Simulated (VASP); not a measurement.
# TiO2 (P4_2/mnm) in VASP: single point with PBE+U

Aim: the single point of TiO2 with PBE+U.

Program: VASP 6.6.1. These are calculated values, not measurements. Logs are shortened: lines on timing, memory, paths and dates and some standing lists are left out, and cuts for length are marked.

## Step 1: The cell of the first run

The structure is tetragonal, space group P4_2/mnm (No. 136). Conventional cell: a = 4.643 Å, b = 4.643 Å, c = 2.964 Å, α = 90.00°, β = 90.00°, γ = 90.00°. Ti (site symmetry mmm) has 6 O at 1.96 to 2.00 Å within 2.6 Å. O (site symmetry m2m) has 3 Ti at 1.96 to 2.00 Å and 1 O at 2.56 Å within 2.6 Å.

## Step 2: Single point, PBE+U

INCAR reads:

```
PREC     = Accurate       # precision mode
ENCUT    = 600            # plane-wave cutoff, eV
EDIFF    = 1E-6           # SCF threshold, eV
ISMEAR   = 0              # smearing method
SIGMA    = 0.02           # smearing width, eV
LREAL    = False          # projectors in reciprocal space
LASPH    = True           # aspherical terms in the spheres
NELM     = 200            # most SCF steps
ALGO     = Normal         # electronic algorithm
ISIF     = 2              # what is computed and relaxed
LWAVE    = False          # write WAVECAR
LCHARG   = False          # write CHGCAR
LMAXMIX  = 4              # l up to which the mixer works
LDAU     = True           # DFT+U
LDAUTYPE = 2            
LDAUL    = 2 -1           # shell
LDAUU    = 1 0            # U, eV
LDAUJ    = 0 0          
LDAUPRINT= 1            
GGA      = PE             # functional
NBANDS   = 33             # bands
GGA_COMPAT= False
```

KPOINTS reads:

```
Automatic mesh
0
Gamma
  6 6 10
```

POSCAR reads:

```
TiO2
1.0
    4.6432750099      0.0000000000      0.0000000000
    0.0000000000      4.6432750099      0.0000000000
    0.0000000000      0.0000000000      2.9638820280
Ti O
2 4
Direct
    0.0000000000      0.0000000000      0.0000000000
    0.5000000000      0.5000000000      0.5000000000
    0.3051282523      0.3051282523      0.0000000000
    0.1948717477      0.8051282523      0.5000000000
    0.6948717477      0.6948717477      0.0000000000
    0.8051282523      0.1948717477      0.5000000000
```

Potentials or basis: VASP PAW PBE potentials, release 64 (Ti_sv, O).

Launch:

```
$ cat potpaw_PBE.64/Ti_sv/POTCAR potpaw_PBE.64/O/POTCAR > POTCAR
$ mpirun -np 1 vasp_std > vasp.out
```

OUTCAR:

```text
PREC = Accurate
   ENCUT = 600
   EDIFF = 1E-6
   ISMEAR = 0
   LREAL = False
   LASPH = True
   NELM = 200
   ISIF = 2
   GGA = PE

 ion  position               nearest neighbor table
   1  0.000  0.000  0.000-   4 1.96   6 1.96   4 1.96   6 1.96   5 2.00   3 2.00
   2  0.500  0.500  0.500-   3 1.96   5 1.96   3 1.96   5 1.96   4 2.00   6 2.00
   3  0.305  0.305  0.000-   2 1.96   2 1.96   1 2.00
   4  0.195  0.805  0.500-   1 1.96   1 1.96   2 2.00
   5  0.695  0.695  0.000-   2 1.96   2 1.96   1 2.00
   6  0.805  0.195  0.500-   1 1.96   1 1.96   2 2.00

  LATTYP: Found a simple tetragonal cell.
 ALAT       =     4.6432750099
 C/A-ratio  =     0.6383171407

  Lattice vectors:

 A1 = (   4.6432750099,   0.0000000000,   0.0000000000)
 A2 = (   0.0000000000,   4.6432750099,   0.0000000000)
 A3 = (   0.0000000000,   0.0000000000,   2.9638820280)

Analysis of symmetry for initial positions (statically):
=====================================================================
 Subroutine PRICEL returns:
 Original cell was already a primitive cell.

 Routine SETGRP: Setting up the symmetry group for a
 simple tetragonal supercell.

 Subroutine GETGRP returns: Found 16 space group operations
 (whereof  8 operations were pure point group operations)
 out of a pool of 16 trial point group operations.

The static configuration has the point symmetry D_2h.
 The point group associated with its full space group is D_4h.

Analysis of symmetry for dynamics (positions and initial velocities):
=====================================================================
 Subroutine PRICEL returns:
 Original cell was already a primitive cell.

 Routine SETGRP: Setting up the symmetry group for a
 simple tetragonal supercell.

 Subroutine GETGRP returns: Found 16 space group operations
 (whereof  8 operations were pure point group operations)
 out of a pool of 16 trial point group operations.

The dynamic configuration has the point symmetry D_2h.
 The point group associated with its full space group is D_4h.

 Subroutine INISYM returns: Found 16 space group operations
 (whereof  8 operations are pure point group operations),
 and found     1 'primitive' translations

----------------------------------------------------------------------------------------

                                     Primitive cell

  volume of cell :      63.9013

  direct lattice vectors                    reciprocal lattice vectors
     4.643275010  0.000000000  0.000000000     0.215365232  0.000000000  0.000000000
     0.000000000  4.643275010  0.000000000     0.000000000  0.215365232  0.000000000
     0.000000000  0.000000000  2.963882028     0.000000000  0.000000000  0.337395345

  length of vectors
     4.643275010  4.643275010  2.963882028     0.215365232  0.215365232  0.337395345

  position of ions in fractional coordinates (direct lattice)
     0.000000000  0.000000000  0.000000000
     0.500000000  0.500000000  0.500000000
     0.305128252  0.305128252  0.000000000
     0.194871748  0.805128252  0.500000000
     0.694871748  0.694871748  0.000000000
     0.805128252  0.194871748  0.500000000

  ion indices of the primitive-cell ions
   primitive index   ion index
                 1           1
                 2           2
                 3           3
                 4           4
[... 107 lines left out ...]
   LEPSILON=     F    determine dielectric tensor
   LRPA    =     F    only Hartree local field effects (RPA)
 non-spin polarized calculation
 Gauss-broadening in eV      SIGMA  =   0.02
  energy-cutoff  :      600.00
  volume of cell :       63.90
 maximum number of plane-waves:      2158
 NGX is ok and might be reduce to    40

atom =   1  type =  1  l = 2

 onsite density matrix

spin component  1

  0.2005  0.0000 -0.0685  0.0000  0.0000
  0.0000  0.1946  0.0000 -0.0813  0.0000
 -0.0685  0.0000  0.1397  0.0000  0.0000
  0.0000 -0.0813  0.0000  0.1946  0.0000
  0.0000  0.0000  0.0000  0.0000  0.1141

spin component  2

  0.2005  0.0000 -0.0685  0.0000  0.0000
  0.0000  0.1946  0.0000 -0.0813  0.0000
 -0.0685  0.0000  0.1397  0.0000  0.0000
  0.0000 -0.0813  0.0000  0.1946  0.0000
  0.0000  0.0000  0.0000  0.0000  0.1141

 occupancies and eigenvectors

  o =  0.0951  v = -0.5451 -0.0000 -0.8384  0.0000  0.0000  0.0000  0.0000  0.0000  0.0000  0.0000      0.0000  0.0000  0.0000  0.0000  0.0000  0.0000  0.0000  0.0000  0.0000  0.0000
  o =  0.0951  v =  0.0000  0.0000  0.0000  0.0000  0.0000 -0.5451 -0.0000 -0.8384  0.0000  0.0000      0.0000  0.0000  0.0000  0.0000  0.0000  0.0000  0.0000  0.0000  0.0000  0.0000
  o =  0.1132  v =  0.0000 -0.7071  0.0000 -0.7071 -0.0000  0.0000  0.0000  0.0000  0.0000  0.0000      0.0000  0.0000  0.0000  0.0000  0.0000  0.0000  0.0000  0.0000  0.0000  0.0000
  o =  0.1132  v =  0.0000  0.0000  0.0000  0.0000  0.0000  0.0000 -0.7071  0.0000 -0.7071 -0.0000      0.0000  0.0000  0.0000  0.0000  0.0000  0.0000  0.0000  0.0000  0.0000  0.0000
  o =  0.1141  v = -0.0000  0.0000 -0.0000  0.0000 -1.0000  0.0000  0.0000  0.0000  0.0000  0.0000      0.0000  0.0000  0.0000  0.0000  0.0000  0.0000  0.0000  0.0000  0.0000  0.0000
  o =  0.1141  v =  0.0000  0.0000  0.0000  0.0000  0.0000 -0.0000  0.0000 -0.0000  0.0000 -1.0000      0.0000  0.0000  0.0000  0.0000  0.0000  0.0000  0.0000  0.0000  0.0000  0.0000
  o =  0.2450  v = -0.8384 -0.0000  0.5451  0.0000  0.0000  0.0000  0.0000  0.0000  0.0000  0.0000      0.0000  0.0000  0.0000  0.0000  0.0000  0.0000  0.0000  0.0000  0.0000  0.0000
  o =  0.2450  v =  0.0000  0.0000  0.0000  0.0000  0.0000 -0.8384 -0.0000  0.5451  0.0000  0.0000      0.0000  0.0000  0.0000  0.0000  0.0000  0.0000  0.0000  0.0000  0.0000  0.0000
  o =  0.2759  v =  0.0000  0.0000  0.0000  0.0000  0.0000  0.0000 -0.7071  0.0000  0.7071 -0.0000      0.0000  0.0000  0.0000  0.0000  0.0000  0.0000  0.0000  0.0000  0.0000  0.0000
  o =  0.2759  v =  0.0000 -0.7071  0.0000  0.7071 -0.0000  0.0000  0.0000  0.0000  0.0000  0.0000      0.0000  0.0000  0.0000  0.0000  0.0000  0.0000  0.0000  0.0000  0.0000  0.0000

atom =   2  type =  1  l = 2

 onsite density matrix

spin component  1

  0.2005  0.0000  0.0685  0.0000 -0.0000
  0.0000  0.1946  0.0000  0.0813  0.0000
  0.0685  0.0000  0.1397  0.0000 -0.0000
  0.0000  0.0813  0.0000  0.1946  0.0000
 -0.0000  0.0000 -0.0000  0.0000  0.1141

spin component  2

  0.2005  0.0000  0.0685  0.0000 -0.0000
  0.0000  0.1946  0.0000  0.0813  0.0000
  0.0685  0.0000  0.1397  0.0000 -0.0000
  0.0000  0.0813  0.0000  0.1946  0.0000
 -0.0000  0.0000 -0.0000  0.0000  0.1141

 occupancies and eigenvectors

  o =  0.0951  v = -0.5451  0.0000  0.8384  0.0000 -0.0000  0.0000  0.0000  0.0000  0.0000  0.0000      0.0000  0.0000  0.0000  0.0000  0.0000  0.0000  0.0000  0.0000  0.0000  0.0000
  o =  0.0951  v =  0.0000  0.0000  0.0000  0.0000  0.0000 -0.5451  0.0000  0.8384  0.0000 -0.0000      0.0000  0.0000  0.0000  0.0000  0.0000  0.0000  0.0000  0.0000  0.0000  0.0000
  o =  0.1132  v =  0.0000 -0.7071  0.0000  0.7071  0.0000  0.0000  0.0000  0.0000  0.0000  0.0000      0.0000  0.0000  0.0000  0.0000  0.0000  0.0000  0.0000  0.0000  0.0000  0.0000
  o =  0.1132  v =  0.0000  0.0000  0.0000  0.0000  0.0000  0.0000 -0.7071  0.0000  0.7071  0.0000      0.0000  0.0000  0.0000  0.0000  0.0000  0.0000  0.0000  0.0000  0.0000  0.0000
  o =  0.1141  v =  0.0000 -0.0000 -0.0000  0.0000 -1.0000  0.0000  0.0000  0.0000  0.0000  0.0000      0.0000  0.0000  0.0000  0.0000  0.0000  0.0000  0.0000  0.0000  0.0000  0.0000
  o =  0.1141  v =  0.0000  0.0000  0.0000  0.0000  0.0000  0.0000 -0.0000 -0.0000  0.0000 -1.0000      0.0000  0.0000  0.0000  0.0000  0.0000  0.0000  0.0000  0.0000  0.0000  0.0000
  o =  0.2450  v = -0.8384  0.0000 -0.5451  0.0000  0.0000  0.0000  0.0000  0.0000  0.0000  0.0000      0.0000  0.0000  0.0000  0.0000  0.0000  0.0000  0.0000  0.0000  0.0000  0.0000
  o =  0.2450  v =  0.0000  0.0000  0.0000  0.0000  0.0000 -0.8384  0.0000 -0.5451  0.0000  0.0000      0.0000  0.0000  0.0000  0.0000  0.0000  0.0000  0.0000  0.0000  0.0000  0.0000
  o =  0.2759  v =  0.0000  0.0000  0.0000  0.0000  0.0000  0.0000 -0.7071  0.0000 -0.7071  0.0000      0.0000  0.0000  0.0000  0.0000  0.0000  0.0000  0.0000  0.0000  0.0000  0.0000
  o =  0.2759  v =  0.0000 -0.7071  0.0000 -0.7071  0.0000  0.0000  0.0000  0.0000  0.0000  0.0000      0.0000  0.0000  0.0000  0.0000  0.0000  0.0000  0.0000  0.0000  0.0000  0.0000

 number of electron      47.9999980 magnetization

 Free energy of the ion-electron system (eV)
  ---------------------------------------------------
  ext. energy  EPLUGINS =         0.00000000
  ---------------------------------------------------
  free energy    TOTEN  =       -52.32640117 eV

  energy without entropy =      -52.32640117  energy(sigma->0) =      -52.32640117

 E-fermi :   4.9370     XC(G=0): -11.2879

 val. band max:        4.6542253230   @ k =   0.0000   0.0000   0.0000
 cond. band min:       6.6063421253   @ k =   0.0000   0.0000   0.0000
 fundamental gap:      1.9521168023
 Fermi energy:         4.9369748290

 k-point     1 :       0.0000    0.0000    0.0000
  band No.  band energies     occupation
      1     -52.5715      2.00000
      2     -52.5570      2.00000
      3     -28.8445      2.00000
      4     -28.8445      2.00000
      5     -28.6987      2.00000
      6     -28.6987      2.00000
[... 853 lines left out ...]
     32       9.8210      0.00000
     33      10.9746      0.00000

 [... further k-points ...]

------------------------ aborting loop because EDIFF is reached ----------------------------------------

  FORCE on cell =-STRESS in cart. coord.  units (eV):
  Direction    XX          YY          ZZ          XY          YZ          ZX
  --------------------------------------------------------------------------------------
  -------------------------------------------------------------------------------------
  Total        0.6422733      0.6422733      1.2843596      0.0000000      0.0000000      0.0000000
  in kB       16.1035164     16.1035164     32.2023433      0.0000000      0.0000000      0.0000000
  external PRESSURE =      21.4697921 kB  Pullay stress =       0.0000000 kB

 VOLUME and BASIS-vectors are now :
 -----------------------------------------------------------------------------
  energy-cutoff  :      600.00
  volume of cell :       63.90
      direct lattice vectors                 reciprocal lattice vectors
     4.643275010  0.000000000  0.000000000     0.215365232  0.000000000  0.000000000
     0.000000000  4.643275010  0.000000000     0.000000000  0.215365232  0.000000000
     0.000000000  0.000000000  2.963882028     0.000000000  0.000000000  0.337395345

 POSITION                                       TOTAL-FORCE (eV/Angst)
 -----------------------------------------------------------------------------------
      0.00000      0.00000      0.00000         0.000000      0.000000      0.000000
      2.32164      2.32164      1.48194         0.000000      0.000000      0.000000
      1.41679      1.41679      0.00000        -0.044102     -0.044102      0.000000
      0.90484      3.73843      1.48194         0.044102     -0.044102      0.000000
      3.22648      3.22648      0.00000         0.044102      0.044102     -0.000000
      3.73843      0.90484      1.48194        -0.044102      0.044102      0.000000
 -----------------------------------------------------------------------------------
    total drift:                                0.000000      0.000000     -0.000000

  FREE ENERGIE OF THE ION-ELECTRON SYSTEM (eV)
  ---------------------------------------------------
  free  energy   TOTEN  =       -52.3264011711 eV

  energy  without entropy=      -52.3264011711  energy(sigma->0) =      -52.32640117
```

Run time: 3.5 min. Hardware: 1 thread of Oxide Virtual Turin-like, shared host; peak memory 0.23 GiB.

Results:

```yaml
Free_energy: -52.3264 eV
Pressure: 2.1 GPa
Largest_force: 0.062 eV/Å
Band_gap_on_the_k_mesh: 1.95 eV
```

Forces on the atoms (eV/Å):
```
Ti   0.000  0.000  0.000
Ti   0.000  0.000  0.000
O   -0.044 -0.044  0.000
O    0.044 -0.044  0.000
O    0.044  0.044  0.000
O   -0.044  0.044  0.000
```

Stress tensor (GPa, compression positive):
```
1.61 0.00 0.00
0.00 1.61 0.00
0.00 0.00 3.22
```

Eigenvalues of the final occupation matrices:
```csv
site,spin,trace,eigenvalues
site 1 d,1,0.84,0.10 0.11 0.11 0.25 0.28
site 1 d,2,0.84,0.10 0.11 0.11 0.25 0.28
site 2 d,1,0.84,0.10 0.11 0.11 0.25 0.28
site 2 d,2,0.84,0.10 0.11 0.11 0.25 0.28
```
